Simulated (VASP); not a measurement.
A run of VASP 6.6.1 is set up as follows.

INCAR

```
PREC = Accurate ; ENCUT = 520
EDIFF = 1E-7 ; ISMEAR = 1
SIGMA = 0.15 ; LREAL = False
LASPH = True ; NELM = 100
ALGO = Normal ; ISIF = 2
LWAVE = False ; LCHARG = True
GGA = PS ; LELF = True
LVHAR = True ; NBANDS = 48
```

KPOINTS

```
Automatic mesh
0
Gamma
  2 2 4
```

Contents of POSCAR:

```
Sc5Te2Os
1.0
    7.5891310000     -0.0121760000     -0.0046980000
   -3.8051110000      6.6126740000     -0.0004020000
   -0.0023800000     -0.0016090000      3.8491980000
Te Os Sc
2 1 5
Direct
    0.3519564031      0.6725074799      0.9796806605
    0.6756376021      0.3248781098      1.0058832376
    0.9925770329      0.0164426403      0.5147307925
    0.6208902748      1.0223161259      0.4824771066
    0.4186229365      0.3925090303      0.4562502317
    0.9767896289      0.5953570994      0.5052962438
    0.2442750406      0.0022412194      0.9715103004
    0.7670081482      0.7642811790      1.0057114873
```

Potentials or basis: VASP PAW PBE potentials, release 64 (Te, Os, Sc_sv).

The run is started by

```bash
$ cat potpaw_PBE.64/Te/POTCAR potpaw_PBE.64/Os/POTCAR potpaw_PBE.64/Sc_sv/POTCAR > POTCAR
$ mpirun -np 1 vasp_std > vasp.out
```

Q: Predict the pressure.

A: -4.3 GPa.

Q: Predict the largest force.

A: 1.503 eV/Å.

Q: Predict the band gap on the k mesh.

A: Zero (an odd number of electrons rules out a gap without spin polarisation).

Stress tensor (GPa, compression positive):
```
-5.28  0.19 -0.43
 0.19 -4.90 -0.18
-0.43 -0.18 -2.86
```

Caveat: the k points lie up to 0.48 Å⁻¹ apart, too coarse for converged energies and pressures of a metal; the PAW data sets were made with another functional, which shifts forces and pressure a little; spin-orbit coupling is left out, which moves the levels of the heavy elements.

Time and hardware: the PBEsol single point behind this (8 atoms in its input) took 1.8 min on one MPI rank of Intel Xeon 6975P-C (Granite Rapids). The host was shared, so the time is rough.
